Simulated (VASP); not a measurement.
GaS, 4 atoms in the cell. The cell holds a slab with vacuum, 4 atoms: a = 3.592 Å, b = 3.592 Å, c = 34.000 Å, α = 90.00°, β = 90.00°, γ = 120.00°. 

```yaml
Program: VASP 6.6.1
Task: single point
Functional: PBE
Dispersion: D3(BJ)
Potentials_or_basis: VASP PAW PBE potentials, release 64 (Ga_d, S)
Cutoff: 400 eV
k_mesh: 9 × 9 × 1
Occupations: gaussian, width 0.02 eV
Spin: no spin polarisation
Dipole_correction: yes
Further_INCAR_settings: ALGO = Normal; EDIFF = 1e-06; NBANDS = 27; NELMDL = -8
```

Potentials or basis: VASP PAW PBE potentials, release 64 (Ga_d, S).

Run with:

```bash
$ cat potpaw_PBE.64/Ga_d/POTCAR potpaw_PBE.64/S/POTCAR > POTCAR
$ mpirun -np 1 vasp_std > vasp.out
```

Hardware: 1 thread of Intel(R) Xeon(R) Processor (Emerald Rapids), with other jobs on the host.

Q: Estimate the wall time of this run.

A: Run time: 2.5 min on 1 thread of Intel(R) Xeon(R) Processor (Emerald Rapids), with other jobs on the host, peak memory 0.39 GiB. Counts: scf iterations 26, k points 12.
